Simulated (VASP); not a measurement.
# SnO (P1) in VASP: notebook

SnO is run at these levels: PBEsol; tasks: single point.

Everything below comes from runs of VASP 6.6.1. Logs are shortened: lines on timing, memory, paths and dates and some standing lists are left out, and cuts for length are marked.

### Step 1. The cell of the first run

The typed cell holds 4 atoms: a = 3.355 Å, b = 5.674 Å, c = 4.222 Å, α = 90.00°, β = 90.00°, γ = 90.00°.

### Step 2. Single point, PBEsol

INCAR reads:

```
SYSTEM = SnO
PREC = Accurate ; ENCUT = 600
EDIFF = 1E-6 ; ISMEAR = 0
SIGMA = 0.01 ; LREAL = .FALSE.
LASPH = .TRUE. ; NELM = 120
ALGO = Normal ; ISIF = 2
LWAVE = .FALSE. ; LCHARG = .TRUE.
GGA = PS ; LELF = .TRUE.
LVHAR = .TRUE. ; NBANDS = 28
GGA_COMPAT = .FALSE.
```

KPOINTS reads:

```
regular mesh
0
G
  4 2 3
  0 0 0
```

POSCAR reads:

```
SnO
1.0
    3.3550050000      0.0000000000      0.0000000000
    0.0000000000      5.6741040000      0.0000000000
    0.0000000000      0.0000000000      4.2219700000
Sn O
2 2
Direct
    0.0036984482      0.2352358452      0.5148513029
    0.4967573601      0.7655468039      0.0107116781
   -0.0000382962      0.8853405575      0.7293860809
    0.4966563173      0.1088523157      0.2497072356
```

Potentials or basis: VASP PAW PBE potentials, release 64 (Sn_d, O).

Run with:

```sh
$ cat potpaw_PBE.64/Sn_d/POTCAR potpaw_PBE.64/O/POTCAR > POTCAR
$ mpirun -np 1 vasp_std > vasp.out
```

OUTCAR:

```text
SYSTEM = SnO
   PREC = Accurate
   ENCUT = 600
   EDIFF = 1E-6
   ISMEAR = 0
   LREAL = .FALSE.
   LASPH = .TRUE.
   NELM = 120
   ISIF = 2
   GGA = PS

 ion  position               nearest neighbor table
   1  0.004  0.235  0.515-   4 2.12   4 2.16   3 2.18
   2  0.497  0.766  0.011-   3 2.16   3 2.17   4 2.19
   3  1.000  0.885  0.729-   2 2.16   2 2.17   1 2.18
   4  0.497  0.109  0.250-   1 2.12   1 2.16   2 2.19

  LATTYP: Found a simple orthorhombic cell.
 ALAT       =     3.3550050000
 B/A-ratio  =     1.2584094510
 C/A-ratio  =     1.6912356315

  Lattice vectors:

 A1 = (  -3.3550050000,   0.0000000000,   0.0000000000)
 A2 = (   0.0000000000,   0.0000000000,   4.2219700000)
 A3 = (   0.0000000000,   5.6741040000,   0.0000000000)

Analysis of symmetry for initial positions (statically):
=====================================================================
 Subroutine PRICEL returns:
 Original cell was already a primitive cell.

 Routine SETGRP: Setting up the symmetry group for a
 simple orthorhombic supercell.

 Subroutine GETGRP returns: Found  1 space group operations
 (whereof  1 operations were pure point group operations)
 out of a pool of  8 trial point group operations.

The static configuration has the point symmetry C_1 .

Analysis of symmetry for dynamics (positions and initial velocities):
=====================================================================
 Subroutine PRICEL returns:
 Original cell was already a primitive cell.

 Routine SETGRP: Setting up the symmetry group for a
 simple orthorhombic supercell.

 Subroutine GETGRP returns: Found  1 space group operations
 (whereof  1 operations were pure point group operations)
 out of a pool of  8 trial point group operations.

The dynamic configuration has the point symmetry C_1 .

 Subroutine INISYM returns: Found  1 space group operations
 (whereof  1 operations are pure point group operations),
 and found     1 'primitive' translations

----------------------------------------------------------------------------------------

                                     Primitive cell

  volume of cell :      80.3722

  direct lattice vectors                    reciprocal lattice vectors
     3.355005000  0.000000000  0.000000000     0.298062149  0.000000000  0.000000000
     0.000000000  5.674104000  0.000000000     0.000000000  0.176239279  0.000000000
     0.000000000  0.000000000  4.221970000     0.000000000  0.000000000  0.236856254

  length of vectors
     3.355005000  5.674104000  4.221970000     0.298062149  0.176239279  0.236856254

  position of ions in fractional coordinates (direct lattice)
     0.003698448  0.235235845  0.514851303
     0.496757360  0.765546804  0.010711678
     0.999961704  0.885340558  0.729386081
     0.496656317  0.108852316  0.249707236

  ion indices of the primitive-cell ions
   primitive index   ion index
                 1           1
                 2           2
                 3           3
                 4           4

----------------------------------------------------------------------------------------

 KPOINTS: regular mesh

Automatic generation of k-mesh.
 Grid dimensions read from file:
 generate k-points for:    4    2    3

 Generating k-lattice:

  Cartesian coordinates                     Fractional coordinates (reciprocal lattice)
     0.074515537  0.000000000  0.000000000     0.250000000  0.000000000  0.000000000
     0.000000000  0.088119640  0.000000000     0.000000000  0.500000000  0.000000000
     0.000000000  0.000000000  0.078952085     0.000000000  0.000000000  0.333333333

  Length of vectors
     0.074515537  0.088119640  0.078952085

  Shift w.r.t. Gamma in fractional coordinates (k-lattice)
     0.000000000  0.000000000  0.000000000

 Subroutine IBZKPT returns following result:
 ===========================================

 Found     14 irreducible k-points:

 Following reciprocal coordinates:
            Coordinates               Weight
  0.000000  0.000000  0.000000      1.000000
  0.250000  0.000000  0.000000      2.000000
  0.500000  0.000000  0.000000      1.000000
  0.000000  0.500000  0.000000      1.000000
  0.250000  0.500000  0.000000      2.000000
  0.500000  0.500000  0.000000      1.000000
  0.000000  0.000000  0.333333      2.000000
  0.250000  0.000000  0.333333      2.000000
  0.250000  0.000000 -0.333333      2.000000
  0.500000  0.000000  0.333333      2.000000
  0.000000  0.500000  0.333333      2.000000
  0.250000  0.500000  0.333333      2.000000
  0.250000  0.500000 -0.333333      2.000000
  0.500000  0.500000  0.333333      2.000000
   k-points           NKPTS =     14   k-points in BZ     NKDIM =     14   number of bands    NBANDS=     28
   number of dos      NEDOS =    301   number of ions     NIONS =      4
   total plane-waves  NPLWV =  48384
   dimension x,y,z NGX =    28 NGY =   48 NGZ =   36
   dimension x,y,z NGXF=    56 NGYF=   96 NGZF=   72
   ions per type =               2   2
   NGX,Y,Z   is equivalent  to a cutoff of  13.87, 14.06, 14.18 a.u.
   NGXF,Y,Z  is equivalent  to a cutoff of  27.75, 28.13, 28.35 a.u.
 SYSTEM =  SnO
   PREC   = accura    normal or accurate (medium, high low for compatibility)
   ISTART =      0    job   : 0-new  1-cont  2-samecut
   ICHARG =      2    charge: 1-file 2-atom 10-const
   ISPIN  =      1    spin polarized calculation?
   LNONCOLLINEAR =      F non collinear calculations
   LSORBIT =      F    spin-orbit coupling
   LASPH  =      T    aspherical Exc in radial PAW
   ENCUT  =  600.0 eV  44.10 Ry    6.64 a.u.   6.70 11.33  8.43*2*pi/ulx,y,z
   NELM   =    120;   NELMIN=  2; NELMDL= -5     # of ELM steps
   EDIFF  = 0.1E-05   stopping-criterion for ELM
   LREAL  =      F    real-space projection
   EDIFFG = 0.1E-04   stopping-criterion for IOM
   NSW    =      0    number of steps for IOM
   IBRION =     -1    ionic relax: 0-MD 1-quasi-New 2-CG
   NFREE  =      0    steps in history (QN), initial steepest desc. (CG)
   ISIF   =      2    stress and relaxation
   ISYM   =      2    0-nonsym 1-usesym 2-fastsym
   POTIM  = 0.5000    time-step for ionic-motion
   TEBEG  =    0.0;   TEEND  =   0.0 temperature during run
   PSTRESS=    0.0 pullay stress
   NELECT =      40.0000    total number of electrons
   NUPDOWN=      -1.0000    fix difference up-down
   EMIN   =  10.00;   EMAX   =-10.00  energy-range for DOS
   EFERMI =   0.00;   METHOD = LEGACY
   ISMEAR =     0;   SIGMA  =   0.01  broadening in eV -4-tet -1-fermi 0-gaus
   EFERMI_NEDOS =   21; number of points for ismear=-14 and -15
   IALGO  =     38    algorithm
   IMIX   =      4    mixing-type and parameters
     AMIX     =   0.40;   BMIX     =  1.00
     AMIX_MAG =   1.60;   BMIX_MAG =  1.00
  volume/ion in A,a.u.               =      20.09       135.59
  Fermi-wavevector in a.u.,A,eV,Ry     =   1.297357  2.451650 22.900458  1.683136
  Thomas-Fermi vector in A             =   2.428755
   LORBIT       =      0    0 simple, 1 ext, 2 COOP (PROOUT), +10 PAW based schemes
   GGA     = PS    functional components
   LHFCALC =     F    Hartree Fock is set to
   AEXX    =    0.0000 exact exchange contribution
   IVDW    =     0    specifies the selected vdW correction
   LEPSILON=     F    determine dielectric tensor
   LRPA    =     F    only Hartree local field effects (RPA)
 non-spin polarized calculation
 Gauss-broadening in eV      SIGMA  =   0.01
  energy-cutoff  :      600.00
  volume of cell :       80.37
 maximum number of plane-waves:      2719
 NGX is ok and might be reduce to    28

 number of electron      39.9999998 magnetization

 Free energy of the ion-electron system (eV)
  ---------------------------------------------------
  ext. energy  EPLUGINS =         0.00000000
  ---------------------------------------------------
  free energy    TOTEN  =       -23.77790363 eV

  energy without entropy =      -23.77790363  energy(sigma->0) =      -23.77790363

 E-fermi :   4.7641     XC(G=0):  -9.7762

 val. band max:        4.6884007734   @ k =   0.0000   0.0000   0.0000
 cond. band min:       6.2644738158   @ k =   0.0000   0.5000   0.3333
 fundamental gap:      1.5760730424
 Fermi energy:         4.7640872932

 k-point     1 :       0.0000    0.0000    0.0000
  band No.  band energies     occupation
      1     -16.4084      2.00000
      2     -16.1131      2.00000
      3     -16.0170      2.00000
      4     -15.9945      2.00000
      5     -15.9663      2.00000
      6     -15.9346      2.00000
[... 20 lines left out ...]
     27      13.3068      0.00000
     28      14.0353      0.00000

 k-point     2 :       0.2500    0.0000    0.0000
  band No.  band energies     occupation
      1     -16.3945      2.00000
      2     -16.1842      2.00000
      3     -16.0075      2.00000
      4     -15.9909      2.00000
      5     -15.9797      2.00000
      6     -15.9471      2.00000
[... 20 lines left out ...]
     27      12.8923      0.00000
     28      14.2569      0.00000

 k-point     3 :       0.5000    0.0000    0.0000
  band No.  band energies     occupation
      1     -16.3845      2.00000
      2     -16.3598      2.00000
      3     -15.9852      2.00000
      4     -15.9828      2.00000
      5     -15.9522      2.00000
      6     -15.9497      2.00000
[... 20 lines left out ...]
     27      13.8335      0.00000
     28      13.8995      0.00000

 k-point     4 :       0.0000    0.5000    0.0000
  band No.  band energies     occupation
      1     -16.3997      2.00000
      2     -16.1182      2.00000
      3     -16.0095      2.00000
      4     -15.9913      2.00000
      5     -15.9695      2.00000
      6     -15.9419      2.00000
[... 20 lines left out ...]
     27      14.1663      0.00000
     28      14.8357      0.00000

 k-point     5 :       0.2500    0.5000    0.0000
  band No.  band energies     occupation
      1     -16.3947      2.00000
      2     -16.1848      2.00000
      3     -16.0118      2.00000
      4     -15.9885      2.00000
      5     -15.9730      2.00000
      6     -15.9473      2.00000
[... 20 lines left out ...]
     27      13.5098      0.00000
     28      14.7495      0.00000

 k-point     6 :       0.5000    0.5000    0.0000
  band No.  band energies     occupation
      1     -16.3905      2.00000
      2     -16.3649      2.00000
      3     -15.9848      2.00000
      4     -15.9774      2.00000
      5     -15.9521      2.00000
      6     -15.9449      2.00000
[... 20 lines left out ...]
     27      13.1027      0.00000
     28      13.1466      0.00000

 k-point     7 :       0.0000    0.0000    0.3333
  band No.  band energies     occupation
      1     -16.3492      2.00000
      2     -16.1979      2.00000
      3     -16.0012      2.00000
      4     -15.9933      2.00000
      5     -15.9761      2.00000
      6     -15.9646      2.00000
[... 20 lines left out ...]
     27      14.5329      0.00000
     28      16.1021      0.00000

 k-point     8 :       0.2500    0.0000    0.3333
  band No.  band energies     occupation
      1     -16.3641      2.00000
      2     -16.2589      2.00000
      3     -16.0102      2.00000
      4     -15.9993      2.00000
      5     -15.9681      2.00000
      6     -15.9532      2.00000
[... 20 lines left out ...]
     27      14.2663      0.00000
     28      14.8329      0.00000

 k-point     9 :       0.2500    0.0000   -0.3333
  band No.  band energies     occupation
      1     -16.3616      2.00000
      2     -16.2616      2.00000
      3     -16.0094      2.00000
      4     -16.0003      2.00000
      5     -15.9672      2.00000
      6     -15.9533      2.00000
[... 20 lines left out ...]
     27      14.2465      0.00000
     28      14.8362      0.00000

 k-point    10 :       0.5000    0.0000    0.3333
  band No.  band energies     occupation
      1     -16.4049      2.00000
      2     -16.3815      2.00000
      3     -16.0054      2.00000
      4     -16.0021      2.00000
      5     -15.9405      2.00000
      6     -15.9274      2.00000
[... 20 lines left out ...]
     27      13.6569      0.00000
     28      13.6631      0.00000

 k-point    11 :       0.0000    0.5000    0.3333
  band No.  band energies     occupation
      1     -16.3454      2.00000
      2     -16.2014      2.00000
      3     -15.9988      2.00000
      4     -15.9936      2.00000
      5     -15.9794      2.00000
      6     -15.9699      2.00000
[... 20 lines left out ...]
     27      14.4182      0.00000
     28      14.8146      0.00000

 k-point    12 :       0.2500    0.5000    0.3333
  band No.  band energies     occupation
      1     -16.3605      2.00000
      2     -16.2534      2.00000
      3     -16.0135      2.00000
      4     -15.9982      2.00000
      5     -15.9661      2.00000
      6     -15.9521      2.00000
[... 20 lines left out ...]
     27      14.7996      0.00000
     28      14.9738      0.00000

 k-point    13 :       0.2500    0.5000   -0.3333
  band No.  band energies     occupation
      1     -16.3583      2.00000
      2     -16.2561      2.00000
      3     -16.0126      2.00000
      4     -15.9991      2.00000
      5     -15.9653      2.00000
      6     -15.9526      2.00000
[... 20 lines left out ...]
     27      14.8035      0.00000
     28      14.9833      0.00000

 k-point    14 :       0.5000    0.5000    0.3333
  band No.  band energies     occupation
      1     -16.3997      2.00000
      2     -16.3760      2.00000
      3     -15.9976      2.00000
      4     -15.9961      2.00000
      5     -15.9416      2.00000
      6     -15.9376      2.00000
[... 20 lines left out ...]
     27      14.5852      0.00000
     28      14.7159      0.00000

------------------------ aborting loop because EDIFF is reached ----------------------------------------

  FORCE on cell =-STRESS in cart. coord.  units (eV):
  Direction    XX          YY          ZZ          XY          YZ          ZX
  --------------------------------------------------------------------------------------
  -------------------------------------------------------------------------------------
  Total       -1.8507758     -2.1594404     -1.5249554     -0.1283431     -0.1573072     -0.0842297
  in kB      -36.8942583    -43.0473270    -30.3991982     -2.5584541     -3.1358382     -1.6790748
  external PRESSURE =     -36.7802612 kB  Pullay stress =       0.0000000 kB

 VOLUME and BASIS-vectors are now :
 -----------------------------------------------------------------------------
  energy-cutoff  :      600.00
  volume of cell :       80.37
      direct lattice vectors                 reciprocal lattice vectors
     3.355005000  0.000000000  0.000000000     0.298062149  0.000000000  0.000000000
     0.000000000  5.674104000  0.000000000     0.000000000  0.176239279  0.000000000
     0.000000000  0.000000000  4.221970000     0.000000000  0.000000000  0.236856254

 POSITION                                       TOTAL-FORCE (eV/Angst)
 -----------------------------------------------------------------------------------
      0.01241      1.33475      2.17369        -0.141980     -0.533891      0.045758
      1.66662      4.34379      0.04522         0.051470      0.506233     -0.061470
      3.35488      5.02351      3.07945        -0.053327      0.314654      0.288526
      1.66628      0.61764      1.05426         0.143837     -0.286997     -0.272814
 -----------------------------------------------------------------------------------
    total drift:                                0.000014     -0.000018      0.000158

  FREE ENERGIE OF THE ION-ELECTRON SYSTEM (eV)
  ---------------------------------------------------
  free  energy   TOTEN  =       -23.7779036278 eV

  energy  without entropy=      -23.7779036278  energy(sigma->0) =      -23.77790363
```

It took 39 s on 1 thread of Intel Xeon 8481C, shared host; peak memory 0.22 GiB.

Results:

```
Free energy            : -23.7779 eV
Pressure               : -3.7 GPa
Largest force          : 0.554 eV/Å
Band gap on the k mesh : 1.58 eV (least direct gap 2.55 eV)
```

Forces in eV/Å, atoms in the order of the input:
```
Sn  -0.142 -0.534  0.046
Sn   0.051  0.506 -0.061
O   -0.053  0.315  0.289
O    0.144 -0.287 -0.273
```

Caveat: the k points lie up to 0.55 Å⁻¹ apart; the PAW data sets were made with another functional, which shifts forces and pressure a little; spin-orbit coupling is left out, which moves the levels of the heavy elements.

### Step 3. Single point, PBEsol

INCAR reads:

```
PREC = Accurate
ENCUT = 600
EDIFF = 1E-6
ISMEAR = 0
SIGMA = 0.01
LREAL = False
LASPH = True
NELM = 120
ALGO = Normal
ISIF = 2
LWAVE = False
LCHARG = False
GGA = PS
NBANDS = 28
GGA_COMPAT = False
```

KPOINTS reads:

```
Automatic mesh
0
Gamma
  4 2 3
```

POSCAR reads:

```
SnO
1.0
    3.3550050000      0.0000000000      0.0000000000
    0.0000000000      5.6741040000      0.0000000000
    0.0000000000      0.0000000000      4.2219700000
Sn O
2 2
Direct
    0.0007883178      0.2328019505      0.5135142995
    0.4993343870      0.7673469093      0.0127310149
    0.0001567522      0.8893215322      0.7343080954
    0.4989328012      0.1095739503      0.2397226059
```

Potentials or basis: VASP PAW PBE potentials, release 64 (Sn_d, O).

Run with:

```sh
$ cat potpaw_PBE.64/Sn_d/POTCAR potpaw_PBE.64/O/POTCAR > POTCAR
$ mpirun -np 1 vasp_std > vasp.out
```

It took 60 s on 1 thread of Intel Xeon 8481C, shared host; peak memory 0.22 GiB.

Results (log left out):

| Quantity | Value |
| --- | --- |
| Free energy | -23.8053 eV |
| Pressure | -3.3 GPa |
| Largest force | 0.415 eV/Å |
| Band gap on the k mesh | 1.60 eV (least direct gap 2.56 eV) |

Forces on the atoms (eV/Å):
```
Sn  -0.033 -0.385 -0.056
Sn   0.012  0.403 -0.098
O   -0.017  0.184  0.159
O    0.037 -0.201 -0.006
```

Stress tensor (GPa, compression positive):
```
-3.69 -0.05 -0.04
-0.05 -3.43 -0.07
-0.04 -0.07 -2.86
```

Levels at points of the mesh, in eV from the valence-band top:
```csv
k point,band 18,band 19,band 20,band 21,band 22,band 23
"(0.00, 0.00, 0.00)",-2.62,-2.04,0.00,2.62,3.11,5.79
"(0.50, 0.00, 0.00)",-2.54,-1.25,-1.24,2.52,2.58,5.44
"(0.00, 0.50, 0.00)",-2.65,-1.57,-1.35,3.27,3.86,4.79
"(0.50, 0.50, 0.00)",-2.61,-0.90,-0.90,1.83,1.84,6.21
```

Caveat: the k points lie up to 0.55 Å⁻¹ apart; the PAW data sets were made with another functional, which shifts forces and pressure a little; spin-orbit coupling is left out, which moves the levels of the heavy elements.
